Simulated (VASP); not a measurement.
# BaH2 (Pnma) in VASP: a series of runs, part 2 of 2

VASP 6.6.1.

## (4) Single point, PBEsol

This run uses another cell than the first one, of 19.65 Å³/atom.

The input, INCAR:

```
SYSTEM = BaH2
PREC = Accurate
ENCUT = 520
EDIFF = 1E-6
ISMEAR = -1
SIGMA = 0.05
LREAL = .False.
LASPH = .True.
NELM = 60
ALGO = Normal
ISIF = 2
LWAVE = .False.
LCHARG = .False.
GGA = PS
NBANDS = 36
```

The input, KPOINTS:

```
Automatic mesh
0
Gamma
  4 7 4
  0 0 0
```

The input, POSCAR:

```
BaH2
1.0
    6.9252102899      0.0000000000      0.0000000000
    0.0000000000      4.2497462439      0.0000000000
    0.0000000000      0.0000000000      8.0121175586
Ba H
4 8
Direct
    0.7397100000      0.7500000000      0.1113700000
    0.7602900000      0.2500000000      0.6113700000
    0.2397100000      0.7500000000      0.3886300000
    0.2602900000      0.2500000000      0.8886300000
    0.3540000000      0.7500000000      0.0865000000
    0.1460000000      0.2500000000      0.5865000000
    0.8540000000      0.7500000000      0.4135000000
    0.6460000000      0.2500000000      0.9135000000
    0.9570000000      0.7500000000      0.8260000000
    0.5430000000      0.2500000000      0.3260000000
    0.4570000000      0.7500000000      0.6740000000
    0.0430000000      0.2500000000      0.1740000000
```

Potentials or basis: VASP PAW PBE potentials, release 64 (Ba_sv, H).

Launch:

```sh
cat potpaw_PBE.64/Ba_sv/POTCAR potpaw_PBE.64/H/POTCAR > POTCAR
mpirun -np 1 vasp_std > vasp.out
```

OUTCAR:

```text
SYSTEM = BaH2
   PREC = Accurate
   ENCUT = 520
   EDIFF = 1E-6
   ISMEAR = -1
   LREAL = .False.
   LASPH = .True.
   NELM = 60
   ISIF = 2
   GGA = PS

 ion  position               nearest neighbor table
   1  0.740  0.750  0.111-   7 2.55   5 2.68   8 2.73   8 2.73   9 2.74   3 4.11   3 4.11   4 4.33
                             4 4.33   2 4.54   2 4.54   2 4.54   2 4.54   4 4.55   4 4.55
   2  0.760  0.250  0.611-   8 2.55   6 2.68   7 2.73   7 2.73  10 2.74   4 4.11   4 4.11   3 4.33
                             3 4.33   1 4.54   1 4.54   1 4.54   1 4.54   3 4.55   3 4.55
   3  0.240  0.750  0.389-   5 2.55   7 2.68   6 2.73   6 2.73  11 2.74   1 4.11   1 4.11   2 4.33
                             2 4.33   4 4.54   4 4.54   4 4.54   4 4.54   2 4.55   2 4.55
   4  0.260  0.250  0.889-   6 2.55   8 2.68   5 2.73   5 2.73  12 2.74   2 4.11   2 4.11   1 4.33
                             1 4.33   3 4.54   3 4.54   3 4.54   3 4.54   1 4.55   1 4.55
   5  0.354  0.750  0.087-   3 2.55   1 2.68   4 2.73   4 2.73
   6  0.146  0.250  0.587-   4 2.55   2 2.68   3 2.73   3 2.73
   7  0.854  0.750  0.413-   1 2.55   3 2.68   2 2.73   2 2.73
   8  0.646  0.250  0.913-   2 2.55   4 2.68   1 2.73   1 2.73
   9  0.957  0.750  0.826-   1 2.74
  10  0.543  0.250  0.326-   2 2.74
  11  0.457  0.750  0.674-   3 2.74
  12  0.043  0.250  0.174-   4 2.74

  LATTYP: Found a simple orthorhombic cell.
 ALAT       =     4.2497462439
 B/A-ratio  =     1.6295585413
 C/A-ratio  =     1.8853166986

  Lattice vectors:

 A1 = (   0.0000000000,  -4.2497462439,   0.0000000000)
 A2 = (   6.9252102899,   0.0000000000,   0.0000000000)
 A3 = (   0.0000000000,   0.0000000000,   8.0121175586)

Analysis of symmetry for initial positions (statically):
=====================================================================
 Subroutine PRICEL returns:
 Original cell was already a primitive cell.

 Routine SETGRP: Setting up the symmetry group for a
 simple orthorhombic supercell.

 Subroutine GETGRP returns: Found  8 space group operations
 (whereof  2 operations were pure point group operations)
[... 170 lines left out ...]
  energy-cutoff  :      520.00
  volume of cell :      235.80
 maximum number of plane-waves:      6376
 NGX is ok and might be reduce to    54

 number of electron      47.9999995 magnetization

 Free energy of the ion-electron system (eV)
  ---------------------------------------------------
  ext. energy  EPLUGINS =         0.00000000
  ---------------------------------------------------
  free energy    TOTEN  =       -40.77227990 eV

  energy without entropy =      -40.77227990  energy(sigma->0) =      -40.77227990

 E-fermi :   0.6609     XC(G=0):  -8.3078

 val. band max:       -0.3896918547   @ k =   0.0000   0.0000   0.0000
 cond. band min:       2.3826696501   @ k =   0.5000   0.2857   0.0000
 fundamental gap:      2.7723615049
 Fermi energy:         0.6608748086

 k-point     1 :       0.0000    0.0000    0.0000
  band No.  band energies     occupation
      1     -26.5675      2.00000
      2     -26.5076      2.00000
      3     -26.5013      2.00000
      4     -26.4931      2.00000
      5     -12.2034      2.00000
      6     -12.0096      2.00000
[... 925 lines left out ...]
     35       5.6621      0.00000
     36       5.6621      0.00000

 [... further k-points ...]

------------------------ aborting loop because EDIFF is reached ----------------------------------------

  FORCE on cell =-STRESS in cart. coord.  units (eV):
  Direction    XX          YY          ZZ          XY          YZ          ZX
  --------------------------------------------------------------------------------------
  -------------------------------------------------------------------------------------
  Total       -3.2394926     -4.5875320     -3.1977426     -0.0000000      0.0000000      0.0000000
  in kB      -22.0112293    -31.1706895    -21.7275523     -0.0000000      0.0000000      0.0000000
  external PRESSURE =     -24.9698237 kB  Pullay stress =       0.0000000 kB

 VOLUME and BASIS-vectors are now :
 -----------------------------------------------------------------------------
  energy-cutoff  :      520.00
  volume of cell :      235.80
      direct lattice vectors                 reciprocal lattice vectors
     6.925210290  0.000000000  0.000000000     0.144399947  0.000000000  0.000000000
     0.000000000  4.249746244  0.000000000     0.000000000  0.235308167  0.000000000
     0.000000000  0.000000000  8.012117559     0.000000000  0.000000000  0.124810950

 POSITION                                       TOTAL-FORCE (eV/Angst)
 -----------------------------------------------------------------------------------
      5.12265      3.18731      0.89231        -0.058201      0.000000     -0.136585
      5.26517      1.06244      4.89837         0.058201     -0.000000     -0.136585
      1.66004      3.18731      3.11375        -0.058201     -0.000000      0.136585
      1.80256      1.06244      7.11981         0.058201     -0.000000      0.136585
      2.45152      3.18731      0.69305         0.067757      0.000000     -0.284002
      1.01108      1.06244      4.69911        -0.067757      0.000000     -0.284002
      5.91413      3.18731      3.31301         0.067757      0.000000      0.284002
      4.47369      1.06244      7.31907        -0.067757      0.000000      0.284002
      6.62743      3.18731      6.61801         0.118044      0.000000     -0.073008
      3.76039      1.06244      2.61195        -0.118044      0.000000     -0.073008
      3.16482      3.18731      5.40017         0.118044      0.000000      0.073008
      0.29778      1.06244      1.39411        -0.118044      0.000000      0.073008
 -----------------------------------------------------------------------------------
    total drift:                                0.000000      0.000000      0.000000

  FREE ENERGIE OF THE ION-ELECTRON SYSTEM (eV)
  ---------------------------------------------------
  free  energy   TOTEN  =       -40.7722799000 eV

  energy  without entropy=      -40.7722798999  energy(sigma->0) =      -40.77227990
```

OSZICAR:

```text
N       E                     dE             d eps       ncg     rms          rms(c)
DAV:   1     0.308476852982E+03    0.30848E+03   -0.19787E+04  2592   0.113E+03
DAV:   2    -0.194035802709E+02   -0.32788E+03   -0.31442E+03  3916   0.222E+02
DAV:   3    -0.426600265717E+02   -0.23256E+02   -0.23131E+02  3364   0.633E+01
DAV:   4    -0.432665712804E+02   -0.60654E+00   -0.60588E+00  3936   0.853E+00
DAV:   5    -0.432715669062E+02   -0.49956E-02   -0.49948E-02  3272   0.927E-01    0.983E+00
DAV:   6    -0.411880382889E+02    0.20835E+01   -0.24082E+00  3080   0.441E+00    0.533E+00
DAV:   7    -0.407411526562E+02    0.44689E+00   -0.24278E+00  3164   0.429E+00    0.130E+00
DAV:   8    -0.407684439937E+02   -0.27291E-01   -0.20222E-01  3128   0.134E+00    0.323E-01
DAV:   9    -0.407723466235E+02   -0.39026E-02   -0.26515E-02  3184   0.473E-01    0.204E-01
DAV:  10    -0.407722039707E+02    0.14265E-03   -0.55324E-03  3020   0.219E-01    0.345E-02
DAV:  11    -0.407722894513E+02   -0.85481E-04   -0.36392E-04  3340   0.685E-02    0.311E-02
DAV:  12    -0.407722794208E+02    0.10031E-04   -0.40178E-05  3368   0.197E-02    0.828E-03
DAV:  13    -0.407722799000E+02   -0.47917E-06   -0.19571E-06  2432   0.511E-03
   1 F= -.40772280E+02 E0= -.40772280E+02  d E =-.516908E-10
```

stdout:

```text
POSCAR found type information on POSCAR BaH
 POSCAR found :  2 types and      12 ions
 scaLAPACK will be used
 -----------------------------------------------------------------------------
|                                                                             |
|                                                                             |
|     You enforced a specific xc type in the INCAR file but a different       |
|     I HOPE YOU KNOW WHAT YOU ARE DOING!                                     |
|                                                                             |
 -----------------------------------------------------------------------------

 LDA part: xc-table for (Slater+PW92), standard interpolation
 POSCAR, INCAR and KPOINTS ok, starting setup
 FFT: planning ... GRIDC
 FFT: planning ... GRID_SOFT
 FFT: planning ... GRID
 WAVECAR not read
 entering main loop
```

It took 5.3 min on 1 thread of Intel Xeon Platinum 8259CL at 2.50GHz (Skylake/Cascade Lake), shared host; peak memory 0.46 GiB.

Results:

| Item | Value |
| --- | --- |
| Free energy | -40.7723 eV |
| Pressure | -2.5 GPa |
| Largest force | 0.292 eV/Å |
| Band gap on the k mesh | 2.77 eV (least direct gap 3.21 eV) |

Forces in eV/Å, atoms in the order of the input:
```
Ba  -0.058  0.000 -0.137
Ba   0.058  0.000 -0.137
Ba  -0.058  0.000  0.137
Ba   0.058  0.000  0.137
H    0.068  0.000 -0.284
H   -0.068  0.000 -0.284
H    0.068  0.000  0.284
H   -0.068  0.000  0.284
H    0.118  0.000 -0.073
H   -0.118  0.000 -0.073
H    0.118  0.000  0.073
H   -0.118  0.000  0.073
```

Levels at points of the mesh, in eV from the valence-band top:
```tsv
k point	band 21	band 22	band 23	band 24	band 25	band 26	band 27	band 28
(0.00, 0.00, 0.00)	-0.66	-0.60	-0.22	0.00	3.39	3.63	3.97	4.26
(0.50, 0.00, 0.00)	-0.52	-0.52	-0.15	-0.15	3.28	3.28	3.69	3.69
(0.00, 0.00, 0.50)	-0.46	-0.46	-0.25	-0.25	3.21	3.21	3.56	3.56
(0.50, 0.00, 0.50)	-0.59	-0.59	-0.35	-0.35	3.19	3.19	3.32	3.32
```

Caveat: the PAW data sets were made with another functional, which shifts forces and pressure a little; spin-orbit coupling is left out, which moves the levels of the heavy elements.

## (5) The runs side by side

```csv
cell,gap on the mesh (eV),pressure (GPa),largest force (eV/Å)
"a = 6.837, b = 4.196, c = 7.910 Å, 12 atoms",2.77,-1.5,0.31
"a = 6.881, b = 4.223, c = 7.961 Å, 12 atoms",2.77,-2.0,0.30
"a = 6.925, b = 4.250, c = 8.012 Å, 12 atoms",2.77,-2.5,0.29
```

Alike in all rows: task single point; level PBEsol; potentials or basis VASP PAW PBE potentials, release 64 (Ba_sv, H); no spin polarisation; k mesh 4 × 7 × 4; cutoff (eV) 520; smearing fermi-dirac 0.05 eV.

Caveats: the PAW data sets were made with another functional, which shifts forces and pressure a little; spin-orbit coupling is left out, which moves the levels of the heavy elements.

Absolute energies hang on the potentials; compare differences alone.
